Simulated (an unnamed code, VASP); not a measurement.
Ni: VASP beside the unnamed code

```xyz
1
Lattice="0.0000 1.7596 1.7596 1.7596 0.0000 1.7596 1.7596 1.7596 0.0000" Properties=species:S:1:pos:R:3 pbc="T T T"
Ni    0.0000    0.0000    0.0000
```

Alike in both runs: task single point; functional r2SCAN; k mesh 22 × 22 × 22; occupations gaussian, width 0.05 eV; collinear spin.

|  | VASP | unnamed code |
| --- | --- | --- |
| version | VASP 6.6.1 | unnamed code |
| potentials or method | VASP PAW PBE potentials, release 64 (Ni) | scalar-relativistic, plane waves, PAW |
| plane-wave cutoff (eV) | 520 | 500 |
| valence electrons in the cell | 10 | 18 |

The unnamed code gave:

| Quantity | Value |
| --- | --- |
| gap on the k mesh at the Fermi level (eV) | none |
| pressure (GPa) | -6.9 |
| net moment per atom (μB) | 0.77 |
| size of the moment on the site where the two differ most (μB) | 0.84 |

Question: What did VASP give for the same quantities?

Answer: gap on the k mesh at the Fermi level (eV): none; pressure (GPa): -6.5; net moment per atom (μB): 0.75; size of the moment on the site where the two differ most (μB): 0.78.

VASP's potentials were made for PBE, not for r2SCAN. Site moments also hang on the region over which each program counts them. A gap of «none» marks a metal or a gap that the smearing closes. The functional is the same, so the differences come from potentials, cutoffs and numerics. VASP's potentials hold 10 valence electrons a cell and the unnamed code's 18, so a difference there can come from the potentials and not from the codes. The unnamed code's warnings: stability check not made.

Cost of the runs:

|  | VASP | unnamed code |
| --- | --- | --- |
| wall time | not given | 14 s |
| run on | 1 core | 1 thread |
| processor | Intel Xeon 6975P-C (Granite Rapids) | Intel Xeon 6975P-C (Granite Rapids) |
| launch command | `mpirun -np 1 vasp_std > vasp.out` | `dft run input.yaml --threads 1 --pin off --max-ram 2560MiB --backend cpu --events-out ev --progress --plain --runs-dir out` |

Each run was timed once on a host shared with other jobs, which can slow it. A time includes anything else that the run computed. The unnamed code was a development build. These times show the scale of the cost.
